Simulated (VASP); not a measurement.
A run of VASP 6.6.1 is set up as follows.

The input INCAR:

```
SYSTEM = RbLiSb
ALGO = Normal
EDIFF = 1E-7
ENCUT = 520
GGA = PE
ISIF = 2
ISMEAR = 1
LASPH = .True.
LCHARG = .False.
LREAL = .False.
LWAVE = .False.
NBANDS = 26
NELM = 100
PREC = Accurate
SIGMA = 0.15
```

KPOINTS

```
k-points
0
Gamma
  4 4 2
  0 0 0
```

POSCAR

```
RbLiSb
1.0
    5.0610030000     -0.0593450000     -0.0159790000
   -2.5818950000      4.3230620000      0.1177600000
   -0.0294060000      0.2332580000      9.0733720000
Rb Sb Li
2 2 2
Direct
    0.0333590750      0.0599024529     -0.0167810896
    0.9993072237      1.0208338319      0.5330575599
    0.6958398566      0.3534383203      0.2471934280
    0.3780930803      0.6912984535      0.7681831235
    0.3582863677      0.7448364356      0.2667793318
    0.7442485291      0.5068442499      0.7959397420
```

Potentials or basis: VASP PAW PBE potentials, release 64 (Rb_sv, Sb, Li_sv).

Command:

```sh
$ cat potpaw_PBE.64/Rb_sv/POTCAR potpaw_PBE.64/Sb/POTCAR potpaw_PBE.64/Li_sv/POTCAR > POTCAR
$ mpirun -np 1 vasp_std > vasp.out
```

Question: What does it give for the largest force?

Answer: 1.530 eV/Å.

Question: Estimate the band gap on the k mesh.

Answer: Zero (band 17 reaches 2.09 eV, above the bottom of band 18 at 1.41 eV).

Forces on the atoms (eV/Å):
```
Rb   0.158 -0.156  0.930
Rb   0.321  0.266 -0.608
Sb  -0.121  0.610 -0.008
Sb  -1.357  0.680 -0.198
Li   0.031 -0.550 -0.115
Li   0.967 -0.850 -0.001
```

Caveat: the k points lie up to 0.37 Å⁻¹ apart; spin-orbit coupling is left out, which moves the levels of the heavy elements; forces of over 1 eV/Å act on the atoms, so gaps and moduli don't describe the material at rest.

Timing: the PBE single point behind this (6 atoms in its input) took 1.9 min of wall time on one MPI rank of Intel Xeon Platinum 8259CL (Skylake/Cascade Lake). The host was shared with other jobs, which can slow a run.
